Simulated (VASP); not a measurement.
# SnWO5 (P4/mmm) in VASP: notebook

SnWO5 is run at these levels: PBEsol, r2SCAN+rVV10; tasks: single point, relaxation of cell and atoms.

Program: VASP 6.6.1. These are calculated values, not measurements. Logs are shortened: lines on timing, memory, paths and dates and some standing lists are left out, and cuts for length are marked.

## (1) The cell of the first run

It takes space group P4/mmm (No. 123, tetragonal). The conventional cell has a = 3.300 Å, b = 3.300 Å, c = 6.438 Å, α = 90.00°, β = 90.00°, γ = 90.00°. Sn (site symmetry 4/mmm) has 12 O at 2.33 to 2.64 Å within 3.1 Å. Within 2.7 Å of W (site symmetry 4/mmm) lie 8 O at 2.02 Å. Within 2.7 Å of O (site symmetry 2mm) lie 2 W at 2.02 Å and 7 O at 2.32 to 2.64 Å and 2 Sn at 2.64 Å. O (site symmetry 4/mmm) has 4 Sn at 2.33 Å and 12 O at 2.64 to 3.30 Å and 2 W at 3.22 Å within 3.3 Å.

## (2) Single point, PBEsol

INCAR reads:

```
SYSTEM = SnWO5
PREC = Accurate
ENCUT = 600
EDIFF = 1E-6
ISMEAR = -1
SIGMA = 0.03
LREAL = .False.
LASPH = .True.
NELM = 120
ALGO = Normal
ISIF = 2
LWAVE = .False.
LCHARG = .False.
GGA = PS
NBANDS = 38
GGA_COMPAT = .False.
```

KPOINTS reads:

```
Automatic mesh
0
Gamma
  6 6 4
  0 0 0
```

POSCAR reads:

```
SnWO5
1.0
    3.2995118348      0.0000000000      0.0000000000
    0.0000000000      3.2995118348      0.0000000000
    0.0000000000      0.0000000000      6.4382122671
Sn W O
1 1 5
Direct
    0.5000000000      0.5000000000      0.0000000000
    0.0000000000      0.0000000000      0.5000000000
    0.0000000000      0.5000000000      0.3201715121
    0.0000000000      0.5000000000      0.6798284879
    0.5000000000      0.0000000000      0.3201715121
    0.5000000000      0.0000000000      0.6798284879
    0.0000000000      0.0000000000      0.0000000000
```

Potentials or basis: VASP PAW PBE potentials, release 64 (Sn_d, W_sv, O).

On the command line:

```sh
cat potpaw_PBE.64/Sn_d/POTCAR potpaw_PBE.64/W_sv/POTCAR potpaw_PBE.64/O/POTCAR > POTCAR
mpirun -np 1 vasp_std > vasp.out
```

OUTCAR:

```text
SYSTEM = SnWO5
   PREC = Accurate
   ENCUT = 600
   EDIFF = 1E-6
   ISMEAR = -1
   LREAL = .False.
   LASPH = .True.
   NELM = 120
   ISIF = 2
   GGA = PS

 ion  position               nearest neighbor table
   1  0.500  0.500  0.000-   7 2.33   7 2.33   7 2.33   7 2.33   3 2.64   5 2.64   6 2.64   4 2.64
                             3 2.64   4 2.64   5 2.64   6 2.64
   2  0.000  0.000  0.500-   3 2.02   4 2.02   5 2.02   6 2.02   3 2.02   4 2.02   5 2.02   6 2.02

   3  0.000  0.500  0.320-   2 2.02   2 2.02   1 2.64   1 2.64
   4  0.000  0.500  0.680-   2 2.02   2 2.02   1 2.64   1 2.64
   5  0.500  0.000  0.320-   2 2.02   2 2.02   1 2.64   1 2.64
   6  0.500  0.000  0.680-   2 2.02   2 2.02   1 2.64   1 2.64
   7  0.000  0.000  0.000-   1 2.33   1 2.33   1 2.33   1 2.33

  LATTYP: Found a simple tetragonal cell.
 ALAT       =     3.2995118348
 C/A-ratio  =     1.9512620622

  Lattice vectors:

 A1 = (   3.2995118348,   0.0000000000,   0.0000000000)
 A2 = (   0.0000000000,   3.2995118348,   0.0000000000)
 A3 = (   0.0000000000,   0.0000000000,   6.4382122671)

Analysis of symmetry for initial positions (statically):
=====================================================================
 Subroutine PRICEL returns:
 Original cell was already a primitive cell.

 Routine SETGRP: Setting up the symmetry group for a
 simple tetragonal supercell.

 Subroutine GETGRP returns: Found 16 space group operations
 (whereof 16 operations were pure point group operations)
 out of a pool of 16 trial point group operations.

The static configuration has the point symmetry D_4h.

Analysis of symmetry for dynamics (positions and initial velocities):
=====================================================================
 Subroutine PRICEL returns:
 Original cell was already a primitive cell.

 Routine SETGRP: Setting up the symmetry group for a
 simple tetragonal supercell.

 Subroutine GETGRP returns: Found 16 space group operations
 (whereof 16 operations were pure point group operations)
 out of a pool of 16 trial point group operations.

The dynamic configuration has the point symmetry D_4h.

 Subroutine INISYM returns: Found 16 space group operations
 (whereof 16 operations are pure point group operations),
 and found     1 'primitive' translations

----------------------------------------------------------------------------------------

                                     Primitive cell

  volume of cell :      70.0914

  direct lattice vectors                    reciprocal lattice vectors
     3.299511835  0.000000000  0.000000000     0.303075137  0.000000000  0.000000000
     0.000000000  3.299511835  0.000000000     0.000000000  0.303075137  0.000000000
     0.000000000  0.000000000  6.438212267     0.000000000  0.000000000  0.155322620

  length of vectors
     3.299511835  3.299511835  6.438212267     0.303075137  0.303075137  0.155322620

  position of ions in fractional coordinates (direct lattice)
     0.500000000  0.500000000  0.000000000
     0.000000000  0.000000000  0.500000000
     0.000000000  0.500000000  0.320171512
     0.000000000  0.500000000  0.679828488
     0.500000000  0.000000000  0.320171512
     0.500000000  0.000000000  0.679828488
     0.000000000  0.000000000  0.000000000

  ion indices of the primitive-cell ions
   primitive index   ion index
                 1           1
                 2           2
                 3           3
                 4           4
                 5           5
                 6           6
                 7           7

----------------------------------------------------------------------------------------

 KPOINTS: Automatic mesh

Automatic generation of k-mesh.
 Grid dimensions read from file:
 generate k-points for:    6    6    4

 Generating k-lattice:

  Cartesian coordinates                     Fractional coordinates (reciprocal lattice)
     0.050512523  0.000000000  0.000000000     0.166666667  0.000000000  0.000000000
     0.000000000  0.050512523  0.000000000     0.000000000  0.166666667  0.000000000
     0.000000000  0.000000000  0.038830655     0.000000000  0.000000000  0.250000000

  Length of vectors
     0.050512523  0.050512523  0.038830655

  Shift w.r.t. Gamma in fractional coordinates (k-lattice)
     0.000000000  0.000000000  0.000000000

 Subroutine IBZKPT returns following result:
 ===========================================

 Found     30 irreducible k-points:

 Following reciprocal coordinates:
            Coordinates               Weight
  0.000000  0.000000  0.000000      1.000000
  0.166667  0.000000  0.000000      4.000000
  0.333333  0.000000  0.000000      4.000000
  0.500000  0.000000  0.000000      2.000000
  0.166667  0.166667  0.000000      4.000000
  0.333333  0.166667  0.000000      8.000000
[... 16 lines left out ...]
  0.333333  0.000000  0.500000      4.000000
  0.500000  0.000000  0.500000      2.000000
 [... further k-points ...]
   k-points           NKPTS =     30   k-points in BZ     NKDIM =     30   number of bands    NBANDS=     38
   number of dos      NEDOS =    301   number of ions     NIONS =      7
   total plane-waves  NPLWV =  42336
   dimension x,y,z NGX =    28 NGY =   28 NGZ =   54
   dimension x,y,z NGXF=    56 NGYF=   56 NGZF=  108
   ions per type =               1   1   5
   NGX,Y,Z   is equivalent  to a cutoff of  14.11, 14.11, 13.94 a.u.
   NGXF,Y,Z  is equivalent  to a cutoff of  28.22, 28.22, 27.89 a.u.
 SYSTEM =  SnWO5
   PREC   = accura    normal or accurate (medium, high low for compatibility)
   ISTART =      0    job   : 0-new  1-cont  2-samecut
   ICHARG =      2    charge: 1-file 2-atom 10-const
   ISPIN  =      1    spin polarized calculation?
   LNONCOLLINEAR =      F non collinear calculations
   LSORBIT =      F    spin-orbit coupling
   LASPH  =      T    aspherical Exc in radial PAW
   ENCUT  =  600.0 eV  44.10 Ry    6.64 a.u.   6.59  6.59 12.86*2*pi/ulx,y,z
   NELM   =    120;   NELMIN=  2; NELMDL= -5     # of ELM steps
   EDIFF  = 0.1E-05   stopping-criterion for ELM
   LREAL  =      F    real-space projection
   EDIFFG = 0.1E-04   stopping-criterion for IOM
   NSW    =      0    number of steps for IOM
   IBRION =     -1    ionic relax: 0-MD 1-quasi-New 2-CG
   NFREE  =      0    steps in history (QN), initial steepest desc. (CG)
   ISIF   =      2    stress and relaxation
   ISYM   =      2    0-nonsym 1-usesym 2-fastsym
   POTIM  = 0.5000    time-step for ionic-motion
   TEBEG  =    0.0;   TEEND  =   0.0 temperature during run
   PSTRESS=    0.0 pullay stress
   NELECT =      58.0000    total number of electrons
   NUPDOWN=      -1.0000    fix difference up-down
   EMIN   =  10.00;   EMAX   =-10.00  energy-range for DOS
   EFERMI =   0.00;   METHOD = LEGACY
   ISMEAR =    -1;   SIGMA  =   0.03  broadening in eV -4-tet -1-fermi 0-gaus
   EFERMI_NEDOS =   21; number of points for ismear=-14 and -15
   IALGO  =     38    algorithm
   IMIX   =      4    mixing-type and parameters
     AMIX     =   0.40;   BMIX     =  1.00
     AMIX_MAG =   1.60;   BMIX_MAG =  1.00
  volume/ion in A,a.u.               =      10.01        67.57
  Fermi-wavevector in a.u.,A,eV,Ry     =   1.536960  2.904434 32.140315  2.362246
  Thomas-Fermi vector in A             =   2.643536
   LORBIT       =      0    0 simple, 1 ext, 2 COOP (PROOUT), +10 PAW based schemes
   GGA     = PS    functional components
   LHFCALC =     F    Hartree Fock is set to
   AEXX    =    0.0000 exact exchange contribution
   IVDW    =     0    specifies the selected vdW correction
   LEPSILON=     F    determine dielectric tensor
   LRPA    =     F    only Hartree local field effects (RPA)
 non-spin polarized calculation
  energy-cutoff  :      600.00
  volume of cell :       70.09
 maximum number of plane-waves:      2369
 NGX is ok and might be reduce to    28

 number of electron      58.0000019 magnetization

 Free energy of the ion-electron system (eV)
  ---------------------------------------------------
  ext. energy  EPLUGINS =         0.00000000
  ---------------------------------------------------
  free energy    TOTEN  =       -52.30331534 eV

  energy without entropy =      -52.29734918  energy(sigma->0) =      -52.30033226

 E-fermi :   7.3898     XC(G=0): -12.6547

 val. band max:        7.3751419903   @ k =   0.5000   0.3333   0.5000
 cond. band min:       7.4208202999   @ k =   0.5000   0.3333   0.2500
 fundamental gap:      0.0456783096
 Fermi energy:         7.3898211007

 k-point     1 :       0.0000    0.0000    0.0000
  band No.  band energies     occupation
      1     -68.2325      2.00000
      2     -32.4506      2.00000
      3     -32.2656      2.00000
      4     -32.2656      2.00000
      5     -13.9235      2.00000
      6     -13.8185      2.00000
[... 30 lines left out ...]
     37      16.7078      0.00000
     38      17.2749      0.00000

 k-point     2 :       0.1667    0.0000    0.0000
  band No.  band energies     occupation
      1     -68.2311      2.00000
      2     -32.4407      2.00000
      3     -32.3253      2.00000
      4     -32.2625      2.00000
      5     -13.8811      2.00000
      6     -13.7836      2.00000
[... 30 lines left out ...]
     37      15.7552      0.00000
     38      16.6683      0.00000

 k-point     3 :       0.3333    0.0000    0.0000
  band No.  band energies     occupation
      1     -68.2282      2.00000
      2     -32.4424      2.00000
      3     -32.4209      2.00000
      4     -32.2563      2.00000
      5     -13.8185      2.00000
      6     -13.7348      2.00000
[... 30 lines left out ...]
     37      14.6858      0.00000
[... 781 lines left out ...]
 k-point    23 :       0.3333    0.0000    0.5000
  band No.  band energies     occupation
      1     -68.2282      2.00000
      2     -32.4424      2.00000
      3     -32.4210      2.00000
      4     -32.2563      2.00000
      5     -13.8173      2.00000
      6     -13.7506      2.00000
[... 30 lines left out ...]
     37      14.6988      0.00000
     38      15.6650      0.00000

 k-point    24 :       0.5000    0.0000    0.5000
  band No.  band energies     occupation
      1     -68.2267      2.00000
      2     -32.4998      2.00000
      3     -32.4110      2.00000
      4     -32.2531      2.00000
      5     -13.7942      2.00000
      6     -13.7767      2.00000
[... 30 lines left out ...]
     37      14.8027      0.00000
     38      14.9450      0.00000

 [... further k-points ...]

------------------------ aborting loop because EDIFF is reached ----------------------------------------

  FORCE on cell =-STRESS in cart. coord.  units (eV):
  Direction    XX          YY          ZZ          XY          YZ          ZX
  --------------------------------------------------------------------------------------
  -------------------------------------------------------------------------------------
  Total        0.6390371      0.6390371      0.4862036      0.0000000      0.0000000      0.0000000
  in kB       14.6073685     14.6073685     11.1138386      0.0000000      0.0000000      0.0000000
  external PRESSURE =      13.4428585 kB  Pullay stress =       0.0000000 kB

 VOLUME and BASIS-vectors are now :
 -----------------------------------------------------------------------------
  energy-cutoff  :      600.00
  volume of cell :       70.09
      direct lattice vectors                 reciprocal lattice vectors
     3.299511835  0.000000000  0.000000000     0.303075137  0.000000000  0.000000000
     0.000000000  3.299511835  0.000000000     0.000000000  0.303075137  0.000000000
     0.000000000  0.000000000  6.438212267     0.000000000  0.000000000  0.155322620

 POSITION                                       TOTAL-FORCE (eV/Angst)
 -----------------------------------------------------------------------------------
      1.64976      1.64976      0.00000         0.000000      0.000000      0.000000
      0.00000      0.00000      3.21911         0.000000      0.000000      0.000000
      0.00000      1.64976      2.06133         0.000000      0.000000     -0.137429
      0.00000      1.64976      4.37688        -0.000000      0.000000      0.137429
      1.64976      0.00000      2.06133         0.000000     -0.000000     -0.137429
      1.64976      0.00000      4.37688         0.000000      0.000000      0.137429
      0.00000      0.00000      0.00000         0.000000      0.000000      0.000000
 -----------------------------------------------------------------------------------
    total drift:                                0.000000      0.000000      0.000000

  FREE ENERGIE OF THE ION-ELECTRON SYSTEM (eV)
  ---------------------------------------------------
  free  energy   TOTEN  =       -52.3033153386 eV

  energy  without entropy=      -52.2973491830  energy(sigma->0) =      -52.30033226
```

Run time: 2.6 min. Hardware: 1 thread of Oxide Virtual Turin-like, shared host; peak memory 0.22 GiB.

Results:

| Property | Result |
| --- | --- |
| Free energy | -52.3033 eV |
| Pressure | 1.3 GPa |
| Largest force | 0.137 eV/Å |
| Band gap on the k mesh | zero (bands 29 and 30 overlap by 0.77 eV) |

Forces on the atoms (eV/Å):
```
Sn   0.000  0.000  0.000
W    0.000  0.000  0.000
O    0.000  0.000 -0.137
O    0.000  0.000  0.137
O    0.000  0.000 -0.137
O    0.000  0.000  0.137
O    0.000  0.000  0.000
```

Caveat: the PAW data sets were made with another functional, which shifts forces and pressure a little; spin-orbit coupling is left out, which moves the levels of the heavy elements.

## (3) Single point, r2SCAN+rVV10

This run uses another cell than the first one, of 9.84 Å³/atom.

POSCAR reads:

```
SnWO5
1.0
    3.3038613389      0.0000000000      0.0000000000
    0.0000000000      3.3038613389      0.0000000000
    0.0000000000      0.0000000000      6.3080534586
Sn W O
1 1 5
Direct
    0.5000000000      0.5000000000      0.0000000000
    0.0000000000      0.0000000000      0.5000000000
    0.0000000000      0.5000000000      0.3171227297
    0.0000000000      0.5000000000      0.6828772703
    0.5000000000      0.0000000000      0.3171227297
    0.5000000000      0.0000000000      0.6828772703
    0.0000000000      0.0000000000      0.0000000000
```

INCAR.step1 reads:

```
PREC     = Accurate       # precision mode
ENCUT    = 660            # plane-wave cutoff, eV
ISMEAR   = -1             # smearing method
SIGMA    = 0.03           # smearing width, eV
LREAL    = False          # projectors in reciprocal space
LASPH    = True           # aspherical terms in the spheres
NELM     = 120            # most SCF steps
NBANDS   = 38             # bands
GGA      = PE             # functional
ALGO     = Normal         # electronic algorithm
EDIFF    = 1E-5           # SCF threshold, eV
LWAVE    = True           # write WAVECAR
LCHARG   = False          # write CHGCAR
GGA_COMPAT= False
```

INCAR.step2 reads:

```
PREC     = Accurate       # precision mode
ENCUT    = 660            # plane-wave cutoff, eV
EDIFF    = 1E-6           # SCF threshold, eV
ISMEAR   = -1             # smearing method
SIGMA    = 0.03           # smearing width, eV
LREAL    = False          # projectors in reciprocal space
LASPH    = True           # aspherical terms in the spheres
NELM     = 120            # most SCF steps
ALGO     = Normal         # electronic algorithm
ISIF     = 2              # what is computed and relaxed
LWAVE    = False          # write WAVECAR
LCHARG   = True           # write CHGCAR
METAGGA  = R2SCAN         # meta-GGA
LMIXTAU  = True         
LUSE_VDW = True         
IVDW_NL  = 2            
BPARAM   = 11.95        
CPARAM   = 0.0093       
LELF     = True           # ELF
LVHAR    = True         
NBANDS   = 38             # bands
ISTART   = 1            
GGA_COMPAT= False
```

KPOINTS reads:

```
regular mesh
0
Gamma
  8 8 4
```

Potentials or basis: VASP PAW PBE potentials, release 64 (Sn_d, W_sv, O).

On the command line:

```sh
cat potpaw_PBE.64/Sn_d/POTCAR potpaw_PBE.64/W_sv/POTCAR potpaw_PBE.64/O/POTCAR > POTCAR
cp INCAR.step1 INCAR
mpirun -np 1 vasp_std > vasp.out
cp INCAR.step2 INCAR
mpirun -np 1 vasp_std > vasp.out
```

It took 9.9 min on 1 thread of Oxide Virtual Turin-like, shared host; peak memory 0.44 GiB.

Results (log left out):

| Item | Value |
| --- | --- |
| Free energy | -112.9547 eV |
| Pressure | 2.3 GPa |
| Largest force | 0.176 eV/Å |
| Band gap on the k mesh | zero (bands 29 and 30 overlap by 0.83 eV) |

Forces on the atoms (eV/Å):
```
Sn   0.000  0.000  0.000
W    0.000  0.000  0.000
O    0.000  0.000 -0.176
O    0.000  0.000  0.176
O    0.000  0.000 -0.176
O    0.000  0.000  0.176
O    0.000  0.000  0.000
```

Stress tensor (GPa, compression positive):
```
2.46 0.00 0.00
0.00 2.46 0.00
0.00 0.00 1.84
```

Levels at points of the mesh, in eV from the Fermi level:
```csv
k point,band 27,band 28,band 29,band 30,band 31,band 32
"(0.00, 0.00, 0.00)",-0.78,-0.70,-0.70,-0.21,0.77,2.39
"(0.50, 0.00, 0.00)",-1.96,-1.94,-0.21,0.92,2.66,2.79
"(0.50, 0.50, 0.00)",-1.05,-0.60,0.42,0.80,1.44,3.28
"(0.00, 0.00, 0.50)",-0.83,-0.68,-0.68,0.26,0.77,1.09
"(0.50, 0.00, 0.50)",-2.16,-1.70,-1.39,1.13,2.83,3.02
"(0.50, 0.50, 0.50)",-1.16,-0.60,0.41,0.81,1.40,1.56
```

Caveat: the PAW data sets were made with another functional, which shifts forces and pressure a little; spin-orbit coupling is left out, which moves the levels of the heavy elements.

[end of part 1 of 2]

The gap in the log of VASP goes by the Fermi energy; the results here count the filled bands.